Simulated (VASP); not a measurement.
# K2RbCl3 (Pm) in VASP: single point with r2SCAN+rVV10

Aim: the single point of K2RbCl3 with r2SCAN+rVV10.

All numbers are computed with VASP 6.6.1; they aren't measurements. Logs are shortened: lines on timing, memory, paths and dates and some standing lists are left out, and cuts for length are marked.

## Step 1: The cell of the first run

The typed cell holds 6 atoms: a = 4.260 Å, b = 4.016 Å, c = 11.915 Å, α = 90.00°, β = 90.03°, γ = 90.00°.

## Step 2: Single point, r2SCAN+rVV10

Contents of POSCAR:

```
K2RbCl3
1.0
    4.2602177719      0.0000000000      0.0007039547
    0.0000000000      4.0164865015      0.0000000000
   -0.0081528163      0.0000000000     11.9150014624
K Rb Cl
2 1 3
Direct
   -0.1672944709      0.0000000000      0.0364688291
    0.3331894597      0.0000000000      0.3440175591
    1.3336594072      0.5000000000      0.6652151690
    0.3329508778      0.5000000000      0.1496766377
    0.8339347195      0.5000000000      0.8455768731
   -0.1666399934      0.5000000000      0.4590459321
```

Contents of INCAR.step1:

```
  PREC = Accurate
  ENCUT = 550
  ISMEAR = -1
  SIGMA = 0.03
  LREAL = F
  LASPH = T
  NELM = 120
  NBANDS = 33
  GGA = PE
  ALGO = Normal
  EDIFF = 1E-5
  LWAVE = T
  LCHARG = F
  GGA_COMPAT = F
```

Contents of INCAR.step2:

```
  PREC = Accurate
  ENCUT = 550
  EDIFF = 1E-6
  ISMEAR = -1
  SIGMA = 0.03
  LREAL = F
  LASPH = T
  NELM = 120
  ALGO = Normal
  ISIF = 2
  LWAVE = F
  LCHARG = T
  METAGGA = R2SCAN
  LMIXTAU = T
  LUSE_VDW = T
  IVDW_NL = 2
  BPARAM = 11.95
  CPARAM = 0.0093
  LELF = T
  LVHAR = T
  NBANDS = 33
  ISTART = 1
  GGA_COMPAT = F
```

Contents of KPOINTS:

```
regular mesh
0
Gamma
  6 6 2
```

Potentials or basis: VASP PAW PBE potentials, release 64 (K_sv, Rb_sv, Cl).

Run with:

```console
cat potpaw_PBE.64/K_sv/POTCAR potpaw_PBE.64/Rb_sv/POTCAR potpaw_PBE.64/Cl/POTCAR > POTCAR
cp INCAR.step1 INCAR
mpirun -np 1 vasp_std > vasp.out
cp INCAR.step2 INCAR
mpirun -np 1 vasp_std > vasp.out
```

OUTCAR:

```text
PREC = Accurate
   ENCUT = 550
   EDIFF = 1E-6
   ISMEAR = -1
   LREAL = F
   LASPH = T
   NELM = 120
   ISIF = 2
   METAGGA = R2SCAN
   IVDW_NL = 2
   BPARAM = 11.95
   ISTART = 1

 ion  position               nearest neighbor table
   1  0.833  0.000  0.036-   5 3.03   5 3.03   4 3.22   4 3.22   4 3.22   4 3.22
   2  0.333  0.000  0.344-   4 3.07   4 3.07   6 3.23   6 3.23   6 3.23   6 3.23   3 4.32   3 4.32

   3  0.334  0.500  0.665-   5 3.03   5 3.03   6 3.25   6 3.25   2 4.32   2 4.32
   4  0.333  0.500  0.150-   2 3.07   2 3.07   1 3.22   1 3.22   1 3.22   1 3.22
   5  0.834  0.500  0.846-   3 3.03   3 3.03   1 3.03   1 3.03
   6  0.833  0.500  0.459-   2 3.23   2 3.23   2 3.23   2 3.23   3 3.25   3 3.25

  LATTYP: Found a simple monoclinic cell.
 ALAT       =     4.2602178301
 B/A-ratio  =     0.9427889985
 C/A-ratio  =     2.7968063435
 COS(beta)  =    -0.0005190088

  Lattice vectors:

 A1 = (   4.2602177719,   0.0000000000,   0.0007039547)
 A2 = (   0.0000000000,   4.0164865015,   0.0000000000)
 A3 = (  -0.0081528163,   0.0000000000,  11.9150014624)

Analysis of symmetry for initial positions (statically):
=====================================================================
 Subroutine PRICEL returns:
 Original cell was already a primitive cell.

 Routine SETGRP: Setting up the symmetry group for a
 simple monoclinic supercell.

 Subroutine GETGRP returns: Found  2 space group operations
 (whereof  2 operations were pure point group operations)
 out of a pool of  4 trial point group operations.

The static configuration has the point symmetry C_1h.

Analysis of symmetry for dynamics (positions and initial velocities):
=====================================================================
 Subroutine PRICEL returns:
 Original cell was already a primitive cell.

 Routine SETGRP: Setting up the symmetry group for a
 simple monoclinic supercell.

 Subroutine GETGRP returns: Found  2 space group operations
 (whereof  2 operations were pure point group operations)
 out of a pool of  4 trial point group operations.

The dynamic configuration has the point symmetry C_1h.

 Subroutine INISYM returns: Found  2 space group operations
 (whereof  2 operations are pure point group operations),
 and found     1 'primitive' translations

[... 92 lines left out ...]
 SYSTEM =  unknown system
   PREC   = accura    normal or accurate (medium, high low for compatibility)
   ISTART =      1    job   : 0-new  1-cont  2-samecut
   ICHARG =      0    charge: 1-file 2-atom 10-const
   ISPIN  =      1    spin polarized calculation?
   LNONCOLLINEAR =      F non collinear calculations
   LSORBIT =      F    spin-orbit coupling
   LASPH  =      T    aspherical Exc in radial PAW
   ENCUT  =  550.0 eV  40.42 Ry    6.36 a.u.   8.15  7.68 22.78*2*pi/ulx,y,z
   NELM   =    120;   NELMIN=  2; NELMDL=  0     # of ELM steps
   EDIFF  = 0.1E-05   stopping-criterion for ELM
   LREAL  =      F    real-space projection
[... 7 lines left out ...]
   TEBEG  =    0.0;   TEEND  =   0.0 temperature during run
   PSTRESS=    0.0 pullay stress
   NELECT =      48.0000    total number of electrons
   NUPDOWN=      -1.0000    fix difference up-down
   EMIN   =  10.00;   EMAX   =-10.00  energy-range for DOS
   EFERMI =   0.00;   METHOD = LEGACY
   ISMEAR =    -1;   SIGMA  =   0.03  broadening in eV -4-tet -1-fermi 0-gaus
   EFERMI_NEDOS =   21; number of points for ismear=-14 and -15
   IALGO  =     38    algorithm
   IMIX   =      4    mixing-type and parameters
     AMIX     =   0.40;   BMIX     =  1.00
     AMIX_MAG =   1.60;   BMIX_MAG =  1.00
  volume/ion in A,a.u.               =      33.98       229.31
  Fermi-wavevector in a.u.,A,eV,Ry     =   1.010876  1.910278 13.903385  1.021870
  Thomas-Fermi vector in A             =   2.143892
   LORBIT       =      0    0 simple, 1 ext, 2 COOP (PROOUT), +10 PAW based schemes
   METAGGA = R2SCAN    functional components
   LHFCALC =     F    Hartree Fock is set to
   AEXX    =    0.0000 exact exchange contribution
   IVDW_NL    =     2    kernel type
   BPARAM     =11.9500
   IVDW    =     0    specifies the selected vdW correction
   LEPSILON=     F    determine dielectric tensor
   LRPA    =     F    only Hartree local field effects (RPA)
 non-spin polarized calculation
  energy-cutoff  :      550.00
  volume of cell :      203.88
 maximum number of plane-waves:      6000
 NGX is ok and might be reduce to    36
   NGX = 17   NGY = 15   NGZ = 45

 number of electron      47.9999999 magnetization

 Free energy of the ion-electron system (eV)
  ---------------------------------------------------
  ext. energy  EPLUGINS =         0.00000000
  ---------------------------------------------------
  free energy    TOTEN  =       -55.04490508 eV

  energy without entropy =      -55.04490508  energy(sigma->0) =      -55.04490508

 E-fermi :  -0.9593     XC(G=0):  -7.7386

 val. band max:       -1.7005235526   @ k =   0.5000   0.0000   0.5000
 cond. band min:       2.4420079617   @ k =   0.0000   0.0000   0.0000
 fundamental gap:      4.1425315143
 Fermi energy:        -0.9592576850

 k-point     1 :       0.0000    0.0000    0.0000
  band No.  band energies     occupation
      1     -30.9824      2.00000
      2     -30.3662      2.00000
      3     -27.6688      2.00000
      4     -15.3605      2.00000
      5     -14.9042      2.00000
      6     -14.6443      2.00000
[... 853 lines left out ...]
     32       7.3521      0.00000
     33       7.3662      0.00000

 [... further k-points ...]
[... 5 lines left out ...]
  --------------------------------------------------------------------------------------
  -------------------------------------------------------------------------------------
  Total        0.0300099      0.0202720      0.0580738      0.0000000      0.0000000      0.0003486
  in kB        0.2358324      0.1593067      0.4563717      0.0000000      0.0000000      0.0027398
  external PRESSURE =       0.2838369 kB  Pullay stress =       0.0000000 kB

 VOLUME and BASIS-vectors are now :
 -----------------------------------------------------------------------------
  energy-cutoff  :      550.00
  volume of cell :      203.88
      direct lattice vectors                 reciprocal lattice vectors
     4.260217772  0.000000000  0.000703955     0.234729758  0.000000000  0.000160613
     0.000000000  4.016486502  0.000000000     0.000000000  0.248973823  0.000000000
    -0.008152816  0.000000000 11.915001462    -0.000013868  0.000000000  0.083927802

 POSITION                                       TOTAL-FORCE (eV/Angst)
 -----------------------------------------------------------------------------------
      3.54721      0.00000      0.43511         0.000139      0.000000      0.002962
      1.41665      0.00000      4.09920         0.000011      0.000000      0.002454
      1.41604      2.00824      7.92627         0.000046      0.000000     -0.005202
      1.41722      2.00824      1.78363         0.000133      0.000000     -0.002096
      3.54585      2.00824     10.07564        -0.000327      0.000000      0.006536
      3.54655      2.00824      5.47012        -0.000001      0.000000     -0.004654
 -----------------------------------------------------------------------------------
    total drift:                               -0.000015      0.000000     -0.000988

  FREE ENERGIE OF THE ION-ELECTRON SYSTEM (eV)
  ---------------------------------------------------
  free  energy   TOTEN  =       -55.0449050809 eV

  energy  without entropy=      -55.0449050809  energy(sigma->0) =      -55.04490508
```

OSZICAR.step1:

```text
N       E                     dE             d eps       ncg     rms          rms(c)
DAV:   1     0.362057326044E+03    0.36206E+03   -0.21554E+04  2112   0.131E+03
DAV:   2     0.100634358019E+02   -0.35199E+03   -0.33903E+03  2904   0.312E+02
DAV:   3    -0.199808315013E+02   -0.30044E+02   -0.29946E+02  3096   0.825E+01
DAV:   4    -0.207669432279E+02   -0.78611E+00   -0.78456E+00  3192   0.138E+01
DAV:   5    -0.208054779641E+02   -0.38535E-01   -0.38532E-01  3120   0.218E+00    0.596E+00
DAV:   6    -0.196291578045E+02    0.11763E+01   -0.21272E+00  2518   0.499E+00    0.476E+00
DAV:   7    -0.194853656255E+02    0.14379E+00   -0.61696E-01  2648   0.282E+00    0.304E+00
DAV:   8    -0.195030013398E+02   -0.17636E-01   -0.11890E-01  3046   0.176E+00    0.527E-01
DAV:   9    -0.195029034522E+02    0.97888E-04   -0.23465E-02  2720   0.604E-01    0.279E-01
DAV:  10    -0.195052558492E+02   -0.23524E-02   -0.52441E-03  2846   0.380E-01    0.108E-01
DAV:  11    -0.195053065799E+02   -0.50731E-04   -0.21676E-03  2760   0.281E-01    0.771E-02
DAV:  12    -0.195052240832E+02    0.82497E-04   -0.90253E-04  2744   0.149E-01    0.325E-02
DAV:  13    -0.195051985925E+02    0.25491E-04   -0.16272E-04  2784   0.655E-02    0.273E-02
DAV:  14    -0.195051942920E+02    0.43005E-05   -0.27052E-05  2431   0.229E-02
   1 F= -.19505194E+02 E0= -.19505194E+02  d E =-.147890E-11
```

Run time: 16 min. Hardware: 1 thread of Intel Xeon 8259CL, shared host; peak memory 0.89 GiB.

Results:

```yaml
Free_energy: -55.0449 eV
Pressure: 0.0 GPa
Largest_force: 0.007 eV/Å
Band_gap_on_the_k_mesh: 4.14 eV (least direct gap 4.19 eV)
```

Forces in eV/Å, atoms in the order of the input:
```
K    0.000  0.000  0.003
K    0.000  0.000  0.002
Rb   0.000  0.000 -0.005
Cl   0.000  0.000 -0.002
Cl   0.000  0.000  0.007
Cl   0.000  0.000 -0.005
```

Caveat: the PAW data sets were made with another functional, which shifts forces and pressure a little.
